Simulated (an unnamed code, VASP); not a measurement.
**One calculation of NbIn2Se3, two programs**

```
Nb In Se
1.0
     7.29170    0.00000    0.00000
    -3.64585    6.31480    0.00000
     0.00000    0.00000    3.67587
Nb In Se
1 2 3
Direct
  0.00000 0.00000 0.00000
  0.33333 0.66667 0.00000
  0.66667 0.33333 0.00000
  0.50000 0.00000 0.50000
  0.00000 0.50000 0.50000
  0.50000 0.50000 0.50000
```

Change from the starting cell: species swapped into the LaGe2Ir3 type (P6/mmm, No. 191).

Alike in both runs: functional PBE; k mesh 6 × 6 × 10; occupations gaussian, width 0.1 eV; collinear spin.

The unnamed code relaxed the structure, and its values are those at the end. VASP's run is a single point on that final structure, the one shown.

```csv
,VASP,unnamed code
version,VASP 6.6.1,unnamed code
potentials or method,"VASP PAW PBE potentials, release 64 (Nb_sv, In_d, Se)","scalar-relativistic, plane waves, PAW"
plane-wave cutoff (eV),520,420
valence electrons in the cell,57,87
```

The unnamed code gave:

* gap on the k mesh at the Fermi level (eV): none
* pressure (GPa): 0.0
* net moment per atom (μB): 0.65
* size of the moment on the site where the two differ most (μB): 3.24

Problem. Estimate VASP's values.

Solution. gap on the k mesh at the Fermi level (eV): none; pressure (GPa): 0.0; net moment per atom (μB): 0.65; size of the moment on the site where the two differ most (μB): 2.60.

Site moments also hang on the region over which each program counts them. A gap of «none» marks a metal or a gap that the smearing closes. VASP's potentials hold 57 valence electrons a cell and the unnamed code's 87, so a difference there can come from the potentials and not from the codes.

Cost of the runs:

- unnamed code: 133 s of wall time on 1 thread of an Intel Xeon 6975P-C (Granite Rapids), started by `dft run input.yaml --threads 1 --pin off --max-ram 2560MiB --backend cpu --events-out ev --progress --plain --runs-dir out`.

Each run was timed once on a shared host, so it is rough. The unnamed code's time covers its whole relaxation, of 4 steps. The unnamed code was a development build. These times show the scale of the cost.
